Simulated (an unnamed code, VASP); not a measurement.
## SnS3: VASP beside the unnamed code

The input INCAR:

```
SYSTEM = SnS3
PREC = Accurate
ENCUT = 600
EDIFF = 1E-6
ISMEAR = 0
SIGMA = 0.1
LREAL = .False.
LASPH = .True.
NELM = 60
ALGO = Normal
ISIF = 3
LWAVE = .False.
LCHARG = .False.
GGA = PE
IBRION = 2
NSW = 90
EDIFFG = -0.04
```

File KPOINTS:

```
Automatic mesh
0
Gamma
  6 6 4
  0 0 0
```

Contents of POSCAR:

```
SnS3
1.0
    3.6937693400      0.0000000000      0.0000000000
    0.0000000000      3.6937693400      0.0000000000
    0.0000000000      0.0000000000      7.1332129000
Sn S
1 3
Direct
    0.0000000000      0.0000000000      0.0000000000
    0.5000000000      0.5000000000      0.2365449100
    0.5000000000      0.5000000000      0.7634550900
    0.0000000000      0.0000000000      0.5000000000
```

Input for the unnamed code:

```yaml
crystal:
  lattice:
    - [3.69376934, 0.0, 0.0]
    - [0.0, 3.69376934, 0.0]
    - [0.0, 0.0, 7.1332129]
  atoms:
    - { symbol: Sn, position: [0.0, 0.0, 0.0] }
    - { symbol: S, position: [0.5, 0.5, 0.23654491] }
    - { symbol: S, position: [0.5, 0.5, 0.76345509] }
    - { symbol: S, position: [0.0, 0.0, 0.5] }
basis:
  ecutwfc: 420
kpoints:
  mp_grid: { grid: [6, 6, 4] }
hamiltonian:
  xc: pbe
scf:
  occupations: { method: gaussian, width: 0.1 }
  lower_state_search: "off"
output:
  forces: true
  stress: true
  eigenvalues: true
relax:
  adjacent_minimum: "off"
  f_tol: 0.04
  max_steps: 70
  cell: { stress_tol: 0.4 }
```

Change from the starting cell: species swapped into the HgPb3 type (P4/mmm, No. 123).

Alike in both runs: task relaxation of cell and atoms; functional PBE; k mesh 6 × 6 × 4; occupations gaussian, width 0.1 eV; no spin polarisation.

|  | VASP | unnamed code |
| --- | --- | --- |
| version | VASP 6.6.1 | unnamed code |
| potentials or method | VASP PAW PBE potentials, release 64 (Sn_d, S), cutoff 600 eV | scalar-relativistic, plane waves, PAW |
| valence electrons in the cell | 32 | 32 |

|  | VASP | unnamed code | unnamed code less VASP |
| --- | --- | --- | --- |
| gap on the k mesh at the Fermi level, each at its own relaxed structure (eV) | none | none | - |
| relaxed volume (Å³/atom) | 18.73 | 18.71 | -0.015 |
| relaxed length of the cell vector where the two differ most in proportion (Å) | 6.668 | 6.682 | +0.0148 |

A gap of «none» marks a metal or a gap that the smearing closes.

Noted on VASP's run: the volume moved by over 15 %.

Run times:

|  | VASP | unnamed code |
| --- | --- | --- |
| wall time | not given | 49 s |
| run on | 1 core | 1 thread |
| processor | Intel Xeon Platinum 8488C (Sapphire Rapids) | Intel Xeon at 2.5 GHz (Skylake/Cascade Lake) |
| launch command | `mpirun -np 1 vasp_std > vasp.out` | `dft run input.yaml --threads 1 --pin off --max-ram 2560MiB --backend cpu --events-out ev --progress --plain --runs-dir out` |

Each run was timed once on a shared host, so it is rough. The unnamed code's time covers its whole relaxation, of 7 steps. The unnamed code was a development build. These times show the scale of the cost.
